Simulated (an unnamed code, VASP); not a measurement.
One calculation of ZrC2, two programs

```
Zr C
1.0
    -2.71956   -0.00660   -0.00137
     0.00146    0.00030   -3.11128
     0.01630   -6.94025   -0.00110
Zr C
2 4
Cartesian
  -1.3517 -3.4735 -0.0011
  0.0000 0.0000 -0.0002
  0.0121 -4.8558 -1.5560
  -1.3558 -1.3890 -1.5565
  -1.3460 -5.5576 -1.5576
  0.0056 -2.0841 -1.5560
```

Change from the starting cell: cell x2, atoms moved at random (sigma 0.05 Å) and cell strained at random (1.5 %), then relaxed without symmetry.

Alike in both runs: functional PBE; k mesh 6 × 6 × 4; occupations gaussian, width 0.2 eV; no spin polarisation.

The unnamed code relaxed the structure, and its values are those at the end. VASP's run is a single point on that final structure, the one shown.

|  | VASP | unnamed code |
| --- | --- | --- |
| version | VASP 6.6.1 | unnamed code |
| potentials or method | VASP PAW PBE potentials, release 64 (Zr_sv, C), cutoff 520 eV | scalar-relativistic, plane waves, PAW |
| valence electrons in the cell | 40 | 40 |

```csv
,VASP,unnamed code,unnamed code less VASP
gap on the k mesh at the Fermi level (eV),none,none,-
pressure (GPa),0.3,0.0,-0.33
rms of the force components (eV/Å),0.005,0.001,-0.0043
```

A gap of «none» marks a metal or a gap that the smearing closes. The functional is the same, so the differences come from potentials, cutoffs and numerics.

The k mesh is coarse, so the values compare programs but aren't converged.

Cost of the runs:

|  | unnamed code | VASP |
| --- | --- | --- |
| wall time | 114 s | not given |
| run on | 1 thread | 1 core |
| processor | Intel Xeon Platinum 8375C (Ice Lake) | AMD EPYC 9R45 (Zen 5) |
| launch command | `dft run input.yaml --threads 1 --pin off --max-ram 2048MiB --backend cpu --events-out ev --progress --plain --runs-dir out` | `mpirun -np 1 vasp_std > vasp.out` |

Each run was timed once on a host shared with other jobs, which can slow it. The unnamed code's time covers its whole relaxation, of 14 steps. The unnamed code was a development build.
